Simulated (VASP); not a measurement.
# WS2 (P6_3/mmc) in VASP: notebook

The runs below take WS2 through single point, relaxation of cell and atoms, with PBE, r2SCAN, PBEsol, LDA.

Program: VASP 6.6.1. These are calculated values, not measurements. Logs are shortened: lines on timing, memory, paths and dates and some standing lists are left out, and cuts for length are marked.

### 1 The cell of the first run

It takes space group P6_3/mmc (No. 194, hexagonal). The conventional cell has a = 3.180 Å, b = 3.180 Å, c = 12.500 Å, α = 90.00°, β = 90.00°, γ = 120.00°. W (site symmetry -6m2) has 6 S at 2.41 Å and 6 W at 3.18 Å within 3.2 Å. Within 3.2 Å of S (site symmetry 3m) lie 3 W at 2.41 Å and 7 S at 3.12 to 3.18 Å.

### 2 Single point, PBE

Input file INCAR:

```
SYSTEM = WS2
PREC = Accurate ; ENCUT = 520
EDIFF = 1E-6 ; ISMEAR = -1
SIGMA = 0.05 ; LREAL = .FALSE.
LASPH = .TRUE. ; NELM = 100
ALGO = Normal ; ISIF = 2
LWAVE = .FALSE. ; LCHARG = .TRUE.
GGA = PE ; LELF = .TRUE.
LVHAR = .TRUE. ; NBANDS = 35
```

Input file KPOINTS:

```
Automatic mesh
0
G
  4 4 1
  0 0 0
```

Input file POSCAR:

```
WS2
1.0
    3.1800000000      0.0000000000      0.0000000000
   -1.5900000000      2.7539607840      0.0000000000
    0.0000000000      0.0000000000     12.5000000000
W S
2 4
Direct
    0.6666666667      0.3333333333      0.7500000000
    0.3333333333      0.6666666667      0.2500000000
    0.6666666667      0.3333333333      0.3750000000
    0.3333333333      0.6666666667      0.8750000000
    0.6666666667      0.3333333333      0.1250000000
    0.3333333333      0.6666666667      0.6250000000
```

Potentials or basis: VASP PAW PBE potentials, release 64 (W_sv, S).

Command:

```sh
$ cat potpaw_PBE.64/W_sv/POTCAR potpaw_PBE.64/S/POTCAR > POTCAR
$ mpirun -np 1 vasp_std > vasp.out
```

OUTCAR:

```text
SYSTEM = WS2
   PREC = Accurate
   ENCUT = 520
   EDIFF = 1E-6
   ISMEAR = -1
   LREAL = .FALSE.
   LASPH = .TRUE.
   NELM = 100
   ISIF = 2
   GGA = PE

 ion  position               nearest neighbor table
   1  0.667  0.333  0.750-   4 2.41   6 2.41   4 2.41   6 2.41   4 2.41   6 2.41
   2  0.333  0.667  0.250-   3 2.41   5 2.41   3 2.41   5 2.41   3 2.41   5 2.41
   3  0.667  0.333  0.375-   2 2.41   2 2.41   2 2.41
   4  0.333  0.667  0.875-   1 2.41   1 2.41   1 2.41
   5  0.667  0.333  0.125-   2 2.41   2 2.41   2 2.41
   6  0.333  0.667  0.625-   1 2.41   1 2.41   1 2.41

  LATTYP: Found a hexagonal cell.
 ALAT       =     3.1800000000
 C/A-ratio  =     3.9308176101

  Lattice vectors:

 A1 = (   3.1800000000,   0.0000000000,   0.0000000000)
 A2 = (  -1.5900000000,   2.7539607840,   0.0000000000)
 A3 = (   0.0000000000,   0.0000000000,  12.5000000000)

Analysis of symmetry for initial positions (statically):
=====================================================================
 Subroutine PRICEL returns:
 Original cell was already a primitive cell.

 Routine SETGRP: Setting up the symmetry group for a
 hexagonal supercell.

 Subroutine GETGRP returns: Found 24 space group operations
 (whereof 12 operations were pure point group operations)
 out of a pool of 24 trial point group operations.

The static configuration has the point symmetry D_3d.
 The point group associated with its full space group is D_6h.

Analysis of symmetry for dynamics (positions and initial velocities):
=====================================================================
 Subroutine PRICEL returns:
 Original cell was already a primitive cell.

 Routine SETGRP: Setting up the symmetry group for a
 hexagonal supercell.

 Subroutine GETGRP returns: Found 24 space group operations
 (whereof 12 operations were pure point group operations)
 out of a pool of 24 trial point group operations.

The dynamic configuration has the point symmetry D_3d.
 The point group associated with its full space group is D_6h.

 Subroutine INISYM returns: Found 24 space group operations
 (whereof 12 operations are pure point group operations),
 and found     1 'primitive' translations

----------------------------------------------------------------------------------------

                                     Primitive cell

  volume of cell :     109.4699

  direct lattice vectors                    reciprocal lattice vectors
     3.180000000  0.000000000  0.000000000     0.314465409  0.181556688  0.000000000
    -1.590000000  2.753960784  0.000000000     0.000000000  0.363113377  0.000000000
     0.000000000  0.000000000 12.500000000     0.000000000  0.000000000  0.080000000

  length of vectors
     3.180000000  3.180000000 12.500000000     0.363113377  0.363113377  0.080000000

  position of ions in fractional coordinates (direct lattice)
     0.666666667  0.333333333  0.750000000
     0.333333333  0.666666667  0.250000000
     0.666666667  0.333333333  0.375000000
     0.333333333  0.666666667  0.875000000
     0.666666667  0.333333333  0.125000000
     0.333333333  0.666666667  0.625000000

  ion indices of the primitive-cell ions
   primitive index   ion index
                 1           1
                 2           2
                 3           3
                 4           4
                 5           5
                 6           6

----------------------------------------------------------------------------------------

 KPOINTS: Automatic mesh

Automatic generation of k-mesh.
 Grid dimensions read from file:
 generate k-points for:    4    4    1

 Generating k-lattice:

  Cartesian coordinates                     Fractional coordinates (reciprocal lattice)
     0.078616352  0.045389172  0.000000000     0.250000000  0.000000000  0.000000000
     0.000000000  0.090778344  0.000000000     0.000000000  0.250000000  0.000000000
     0.000000000  0.000000000  0.080000000     0.000000000  0.000000000  1.000000000

  Length of vectors
     0.090778344  0.090778344  0.080000000

  Shift w.r.t. Gamma in fractional coordinates (k-lattice)
     0.000000000  0.000000000  0.000000000

 Subroutine IBZKPT returns following result:
 ===========================================

 Found      4 irreducible k-points:

 Following reciprocal coordinates:
            Coordinates               Weight
  0.000000  0.000000  0.000000      1.000000
  0.250000  0.000000  0.000000      6.000000
  0.500000  0.000000  0.000000      3.000000
  0.250000  0.250000  0.000000      6.000000
   k-points           NKPTS =      4   k-points in BZ     NKDIM =      4   number of bands    NBANDS=     35
   number of dos      NEDOS =    301   number of ions     NIONS =      6
   total plane-waves  NPLWV =  55296
   dimension x,y,z NGX =    24 NGY =   24 NGZ =   96
   dimension x,y,z NGXF=    48 NGYF=   48 NGZF=  192
   ions per type =               2   4
   NGX,Y,Z   is equivalent  to a cutoff of  12.55, 12.55, 12.77 a.u.
   NGXF,Y,Z  is equivalent  to a cutoff of  25.09, 25.09, 25.54 a.u.
 SYSTEM =  WS2
   PREC   = accura    normal or accurate (medium, high low for compatibility)
   ISTART =      0    job   : 0-new  1-cont  2-samecut
   ICHARG =      2    charge: 1-file 2-atom 10-const
   ISPIN  =      1    spin polarized calculation?
   LNONCOLLINEAR =      F non collinear calculations
   LSORBIT =      F    spin-orbit coupling
   LASPH  =      T    aspherical Exc in radial PAW
   ENCUT  =  520.0 eV  38.22 Ry    6.18 a.u.   5.91  5.91 23.24*2*pi/ulx,y,z
   NELM   =    100;   NELMIN=  2; NELMDL= -5     # of ELM steps
   EDIFF  = 0.1E-05   stopping-criterion for ELM
   LREAL  =      F    real-space projection
   EDIFFG = 0.1E-04   stopping-criterion for IOM
   NSW    =      0    number of steps for IOM
   IBRION =     -1    ionic relax: 0-MD 1-quasi-New 2-CG
   NFREE  =      0    steps in history (QN), initial steepest desc. (CG)
   ISIF   =      2    stress and relaxation
   ISYM   =      2    0-nonsym 1-usesym 2-fastsym
   POTIM  = 0.5000    time-step for ionic-motion
   TEBEG  =    0.0;   TEEND  =   0.0 temperature during run
   PSTRESS=    0.0 pullay stress
   NELECT =      52.0000    total number of electrons
   NUPDOWN=      -1.0000    fix difference up-down
   EMIN   =  10.00;   EMAX   =-10.00  energy-range for DOS
   EFERMI =   0.00;   METHOD = LEGACY
   ISMEAR =    -1;   SIGMA  =   0.05  broadening in eV -4-tet -1-fermi 0-gaus
   EFERMI_NEDOS =   21; number of points for ismear=-14 and -15
   IALGO  =     38    algorithm
   IMIX   =      4    mixing-type and parameters
     AMIX     =   0.40;   BMIX     =  1.00
     AMIX_MAG =   1.60;   BMIX_MAG =  1.00
  volume/ion in A,a.u.               =      18.24       123.12
  Fermi-wavevector in a.u.,A,eV,Ry     =   1.277353  2.413847 22.199688  1.631631
  Thomas-Fermi vector in A             =   2.409958
   LORBIT       =      0    0 simple, 1 ext, 2 COOP (PROOUT), +10 PAW based schemes
   GGA     = PE    functional components
   LHFCALC =     F    Hartree Fock is set to
   AEXX    =    0.0000 exact exchange contribution
   IVDW    =     0    specifies the selected vdW correction
   LEPSILON=     F    determine dielectric tensor
   LRPA    =     F    only Hartree local field effects (RPA)
 non-spin polarized calculation
  energy-cutoff  :      520.00
  volume of cell :      109.47
 maximum number of plane-waves:      2962
 NGX is ok and might be reduce to    24
   NGX = 11   NGY = 11   NGZ = 47

 number of electron      52.0000006 magnetization

 Free energy of the ion-electron system (eV)
  ---------------------------------------------------
  ext. energy  EPLUGINS =         0.00000000
  ---------------------------------------------------
  free energy    TOTEN  =       -47.35895752 eV

  energy without entropy =      -47.35895712  energy(sigma->0) =      -47.35895732

 E-fermi :   7.7819     XC(G=0): -10.7712

 val. band max:        7.1279219074   @ k =   0.0000   0.0000   0.0000
 cond. band min:       8.5288701109   @ k =   0.2500   0.0000   0.0000
 fundamental gap:      1.4009482035
 Fermi energy:         7.7818825730

 k-point     1 :       0.0000    0.0000    0.0000
  band No.  band energies     occupation
      1     -67.4962      2.00000
      2     -67.4962      2.00000
      3     -31.7327      2.00000
      4     -31.7327      2.00000
      5     -31.5886      2.00000
      6     -31.5886      2.00000
      7     -31.5886      2.00000
      8     -31.5886      2.00000
      9      -8.3911      2.00000
     10      -8.2036      2.00000
     11      -6.8317      2.00000
     12      -6.4719      2.00000
     13      -0.3606      2.00000
     14       0.5536      2.00000
     15       3.4673      2.00000
     16       3.6134      2.00000
     17       3.6134      2.00000
     18       3.6250      2.00000
     19       3.6250      2.00000
     20       4.8347      2.00000
     21       4.8347      2.00000
     22       4.8778      2.00000
     23       4.8778      2.00000
     24       5.5458      2.00000
     25       6.0489      2.00000
     26       7.1279      2.00000
     27       9.3848      0.00000
     28       9.3848      0.00000
     29       9.3927      0.00000
     30       9.3927      0.00000
     31       9.4783      0.00000
     32       9.4783      0.00000
     33       9.6302      0.00000
     34       9.6302      0.00000
     35      11.7560      0.00000

 k-point     2 :       0.2500    0.0000    0.0000
  band No.  band energies     occupation
      1     -67.4877      2.00000
      2     -67.4877      2.00000
      3     -31.7584      2.00000
      4     -31.7584      2.00000
      5     -31.7017      2.00000
      6     -31.7017      2.00000
      7     -31.6284      2.00000
      8     -31.6284      2.00000
      9      -7.4587      2.00000
     10      -7.2816      2.00000
     11      -6.4484      2.00000
     12      -6.1828      2.00000
     13       0.5900      2.00000
     14       1.2983      2.00000
     15       1.8733      2.00000
     16       2.1239      2.00000
     17       2.2924      2.00000
     18       2.8283      2.00000
     19       3.7595      2.00000
     20       3.8207      2.00000
     21       4.4288      2.00000
     22       4.4879      2.00000
     23       4.5472      2.00000
     24       5.2397      2.00000
     25       5.5753      2.00000
     26       5.6945      2.00000
     27       8.5289      0.00000
     28       8.9689      0.00000
     29       9.1517      0.00000
     30       9.4088      0.00000
     31       9.5190      0.00000
     32      10.0701      0.00000
     33      10.5115      0.00000
     34      10.7156      0.00000
     35      13.8422      0.00000

 k-point     3 :       0.5000    0.0000    0.0000
  band No.  band energies     occupation
      1     -67.4793      2.00000
      2     -67.4793      2.00000
      3     -31.9233      2.00000
      4     -31.9233      2.00000
      5     -31.6705      2.00000
      6     -31.6705      2.00000
      7     -31.6678      2.00000
      8     -31.6678      2.00000
      9      -6.2126      2.00000
     10      -6.1275      2.00000
     11      -5.9469      2.00000
     12      -5.8693      2.00000
     13      -0.1398      2.00000
     14       0.0977      2.00000
     15       1.2065      2.00000
     16       1.3962      2.00000
     17       1.7338      2.00000
     18       2.3203      2.00000
     19       3.0291      2.00000
     20       3.0977      2.00000
     21       4.2466      2.00000
     22       4.4163      2.00000
     23       5.1147      2.00000
     24       5.2767      2.00000
     25       5.4650      2.00000
     26       5.6291      2.00000
     27       9.3520      0.00000
     28       9.3897      0.00000
     29       9.7078      0.00000
     30       9.9269      0.00000
     31      10.2705      0.00000
     32      11.0362      0.00000
     33      11.0461      0.00000
     34      11.3683      0.00000
     35      11.4532      0.00000

 k-point     4 :       0.2500    0.2500    0.0000
  band No.  band energies     occupation
      1     -67.4793      2.00000
      2     -67.4793      2.00000
      3     -31.8618      2.00000
      4     -31.8618      2.00000
      5     -31.7315      2.00000
      6     -31.7315      2.00000
      7     -31.6706      2.00000
      8     -31.6705      2.00000
      9      -6.2530      2.00000
     10      -6.1485      2.00000
     11      -5.9398      2.00000
     12      -5.8263      2.00000
     13       0.6839      2.00000
     14       0.8002      2.00000
     15       1.1541      2.00000
     16       1.2651      2.00000
     17       2.2188      2.00000
     18       2.3658      2.00000
     19       2.6035      2.00000
     20       3.0551      2.00000
     21       3.1773      2.00000
     22       3.2953      2.00000
     23       4.4642      2.00000
     24       4.6982      2.00000
     25       5.8573      2.00000
     26       5.9320      2.00000
     27       8.6614      0.00000
     28       9.2113      0.00000
     29       9.5267      0.00000
     30       9.7307      0.00000
     31       9.9491      0.00000
     32      10.3921      0.00000
     33      11.3422      0.00000
     34      12.0137      0.00000
     35      13.1123      0.00000

------------------------ aborting loop because EDIFF is reached ----------------------------------------

  FORCE on cell =-STRESS in cart. coord.  units (eV):
  Direction    XX          YY          ZZ          XY          YZ          ZX
  --------------------------------------------------------------------------------------
  -------------------------------------------------------------------------------------
  Total        0.8777634      0.8777634      2.3205213      0.0000000      0.0000000      0.0000000
  in kB       12.8467470     12.8467470     33.9626255      0.0000000      0.0000000      0.0000000
  external PRESSURE =      19.8853732 kB  Pullay stress =       0.0000000 kB

 VOLUME and BASIS-vectors are now :
 -----------------------------------------------------------------------------
  energy-cutoff  :      520.00
  volume of cell :      109.47
      direct lattice vectors                 reciprocal lattice vectors
     3.180000000  0.000000000  0.000000000     0.314465409  0.181556688  0.000000000
    -1.590000000  2.753960784  0.000000000     0.000000000  0.363113377  0.000000000
     0.000000000  0.000000000 12.500000000     0.000000000  0.000000000  0.080000000

 POSITION                                       TOTAL-FORCE (eV/Angst)
 -----------------------------------------------------------------------------------
      1.59000      0.91799      9.37500        -0.000000     -0.000000      0.000000
     -0.00000      1.83597      3.12500         0.000000      0.000000      0.000000
      1.59000      0.91799      4.68750         0.000000     -0.000000      0.056923
     -0.00000      1.83597     10.93750        -0.000000      0.000000      0.056923
      1.59000      0.91799      1.56250         0.000000     -0.000000     -0.056923
     -0.00000      1.83597      7.81250        -0.000000      0.000000     -0.056923
 -----------------------------------------------------------------------------------
    total drift:                               -0.000000      0.000000     -0.000000

  FREE ENERGIE OF THE ION-ELECTRON SYSTEM (eV)
  ---------------------------------------------------
  free  energy   TOTEN  =       -47.3589575171 eV

  energy  without entropy=      -47.3589571231  energy(sigma->0) =      -47.35895732
```

It took 19 s on 1 thread of Intel Xeon Platinum 8259CL at 2.50GHz (Skylake/Cascade Lake), shared host; peak memory 0.22 GiB.

Results:

| Property | Result |
| --- | --- |
| Free energy | -47.3590 eV |
| Pressure | 2.0 GPa |
| Largest force | 0.057 eV/Å |
| Band gap on the k mesh | 1.40 eV (least direct gap 2.26 eV) |

Forces on the atoms (eV/Å):
```
W    0.000  0.000  0.000
W    0.000  0.000  0.000
S    0.000  0.000  0.057
S    0.000  0.000  0.057
S    0.000  0.000 -0.057
S    0.000  0.000 -0.057
```

Levels at points of the mesh, in eV from the valence-band top:
```
           k point  band 23  band 24  band 25  band 26  band 27  band 28  band 29  band 30
(0.00, 0.00, 0.00)    -2.25    -1.58    -1.08     0.00     2.26     2.26     2.26     2.26
(0.50, 0.00, 0.00)    -2.01    -1.85    -1.66    -1.50     2.22     2.26     2.58     2.80
```

Caveat: the k points lie up to 0.57 Å⁻¹ apart; spin-orbit coupling is left out, which moves the levels of the heavy elements; this functional lacks dispersion, which binds layers or chains, so the pressure and a relaxed spacing across them are unreliable. A k mesh can miss the band edges.

### 3 Single point, r2SCAN

POSCAR is that of step 2.

Input file INCAR.step1:

```
ALGO     = Normal         # electronic algorithm
EDIFF    = 1E-4           # SCF threshold, eV
ENCUT    = 520            # plane-wave cutoff, eV
GGA      = PE             # functional
ISMEAR   = -1             # smearing method
LASPH    = True           # aspherical terms in the spheres
LCHARG   = False          # write CHGCAR
LREAL    = False          # projectors in reciprocal space
LWAVE    = True           # write WAVECAR
NBANDS   = 35             # bands
NELM     = 60             # most SCF steps
PREC     = Accurate       # precision mode
SIGMA    = 0.05           # smearing width, eV
```

Input file INCAR.step2:

```
ALGO     = Normal         # electronic algorithm
EDIFF    = 1E-7           # SCF threshold, eV
ENCUT    = 520            # plane-wave cutoff, eV
ISIF     = 2              # what is computed and relaxed
ISMEAR   = -1             # smearing method
ISTART   = 1            
LASPH    = True           # aspherical terms in the spheres
LCHARG   = False          # write CHGCAR
LMIXTAU  = True         
LREAL    = False          # projectors in reciprocal space
LWAVE    = False          # write WAVECAR
METAGGA  = R2SCAN         # meta-GGA
NBANDS   = 35             # bands
NELM     = 60             # most SCF steps
PREC     = Accurate       # precision mode
SIGMA    = 0.05           # smearing width, eV
```

Input file KPOINTS:

```
k-points
0
Gamma
  10 10 3
```

Potentials or basis: VASP PAW PBE potentials, release 64 (W_sv, S).

Command:

```sh
$ cat potpaw_PBE.64/W_sv/POTCAR potpaw_PBE.64/S/POTCAR > POTCAR
$ cp INCAR.step1 INCAR
$ mpirun -np 1 vasp_std > vasp.out
$ cp INCAR.step2 INCAR
$ mpirun -np 1 vasp_std > vasp.out
```

Wall time 4.5 min (1 thread of Intel Xeon Platinum 8259CL at 2.50GHz (Skylake/Cascade Lake), shared host); peak memory 0.28 GiB.

Results (log left out):

```yaml
Free_energy: -140.1461 eV
Pressure: 0.4 GPa
Largest_force: 0.094 eV/Å
Band_gap_on_the_k_mesh: 1.24 eV (least direct gap 2.21 eV)
```

Forces in eV/Å, atoms in the order of the input:
```
W    0.000  0.000  0.000
W    0.000  0.000  0.000
S    0.000  0.000 -0.094
S    0.000  0.000 -0.094
S    0.000  0.000  0.094
S    0.000  0.000  0.094
```

Stress tensor (GPa, compression positive):
```
0.33 0.00 0.00
0.00 0.33 0.00
0.00 0.00 0.59
```

Levels at points of the mesh, in eV from the valence-band top:
```csv
k point,band 22,band 23,band 24,band 25,band 26,band 27,band 28,band 29,band 30,band 31
"(0.00, 0.00, 0.00)",-2.40,-2.40,-1.71,-1.12,0.00,2.40,2.40,2.41,2.41,2.47
"(0.50, 0.00, 0.00)",-2.88,-2.17,-2.01,-1.75,-1.58,2.33,2.37,2.69,2.91,3.43
```

Caveat: the PAW data sets were made with another functional, which shifts forces and pressure a little; spin-orbit coupling is left out, which moves the levels of the heavy elements. r2SCAN opens gaps a little over a GGA but as a rule still falls short of measured ones.

(Continued in part 2 of 4.)
